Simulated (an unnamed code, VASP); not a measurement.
# B3Se2 in VASP and in the unnamed code

```xyz
10
Lattice="2.1621 1.2483 11.1173 -2.1621 1.2483 11.1173 0.0000 -2.4965 11.1173" Properties=species:S:1:pos:R:3 pbc="T T T"
B    -1.1716   -1.2483   13.8966
B     1.6668   -0.3905   13.8966
B    -0.4952    1.6388   13.8966
B     1.1716    1.2483   19.4552
B    -1.6668    0.3905   19.4552
B     0.4952   -1.6388   19.4552
Se    0.0000    0.0000   29.3737
Se    0.0000    0.0000   20.6539
Se    0.0000    0.0000    3.9781
Se    0.0000    0.0000   12.6978
```

Alike in both runs: functional PBE; k mesh 6 × 6 × 6; occupations gaussian, width 0.1 eV; no spin polarisation.

The unnamed code relaxed the structure, and its values are those at the end. VASP's run is a single point on that final structure, the one shown.

|  | VASP | unnamed code |
| --- | --- | --- |
| version | VASP 6.6.1 | unnamed code |
| potentials or method | VASP PAW PBE potentials, release 64 (B, Se) | scalar-relativistic, plane waves, PAW |
| plane-wave cutoff (eV) | 520 | 420 |
| valence electrons in the cell | 42 | 82 |

VASP gave:

* gap on the k mesh at the Fermi level (eV): none
* pressure (GPa): 0.1
* rms of the force components (eV/Å): 0.011

Task: Estimate the unnamed code's values.

Result: gap on the k mesh at the Fermi level (eV): none; pressure (GPa): 0.0; rms of the force components (eV/Å): 0.001.

A gap of «none» marks a metal or a gap that the smearing closes. The functional is the same, so the differences come from potentials, cutoffs and numerics. VASP's potentials hold 42 valence electrons a cell and the unnamed code's 82, so a difference there can come from the potentials and not from the codes.

Time and hardware:

|  | VASP | unnamed code |
| --- | --- | --- |
| wall time | not given | 9.0 min |
| run on | 1 core | 1 thread |
| processor | Intel Xeon 6975P-C (Granite Rapids) | Intel Xeon Platinum 8488C (Sapphire Rapids) |
| launch command | `mpirun -np 1 vasp_std > vasp.out` | `dft run input.yaml --threads 1 --pin off --max-ram 2560MiB --backend cpu --events-out ev --progress --plain --runs-dir out` |

Each run was timed once on a host shared with other jobs, which can slow it. The unnamed code's time covers its whole relaxation, of 36 steps. The unnamed code was a development build. These times show the scale of the cost.
